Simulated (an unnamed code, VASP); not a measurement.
## Two plane-wave programs on Cd

```
CELL_PARAMETERS angstrom
2.90440 0.00000 0.00000
-1.45220 2.51528 0.00000
0.00000 0.00000 5.75809
ATOMIC_POSITIONS crystal
Cd 0.33333 0.66667 0.25000
Cd 0.66667 0.33333 0.75000
```

Change from the starting cell: strain -0.025 along x and y, +0.025 along z, atoms carried along.

Alike in both runs: task single point; functional PBE; k mesh 18 × 18 × 8; occupations gaussian, width 0.15 eV; no spin polarisation.

|  | VASP | unnamed code |
| --- | --- | --- |
| version | VASP 6.6.1 | unnamed code |
| potentials or method | VASP PAW PBE potentials, release 64 (Cd) | scalar-relativistic, plane waves, PAW |
| plane-wave cutoff (eV) | 500 | 420 |
| valence electrons in the cell | 24 | 40 |

The unnamed code gave:

```
gap on the k mesh at the Fermi level (eV)                     : none
pressure (GPa)                                                : 5.7
traceless stress, the component that is largest in VASP (GPa) : -3.08
```

Problem. What did VASP give for the same quantities?

Solution. gap on the k mesh at the Fermi level (eV): none; pressure (GPa): 6.2; traceless stress, the component that is largest in VASP (GPa): -3.30.

A gap of «none» marks a metal or a gap that the smearing closes. VASP's potentials hold 24 valence electrons a cell and the unnamed code's 40, so a difference there can come from the potentials and not from the codes.

How long it took:

|  | VASP | unnamed code |
| --- | --- | --- |
| wall time | not given | 8 s |
| run on | 1 core | 1 thread |
| processor | Intel Xeon Platinum 8488C (Sapphire Rapids) | Arm Neoverse V2 |
| launch command | `mpirun -np 1 vasp_std > vasp.out` | `dft run input.yaml --threads 1 --pin off --max-ram 2560MiB --backend cpu --events-out ev --progress --plain --runs-dir out` |

Each time is that of a single run on a host shared with other jobs, which can slow it. A time includes anything else that the run computed. The unnamed code was a development build. These times show the scale of the cost.
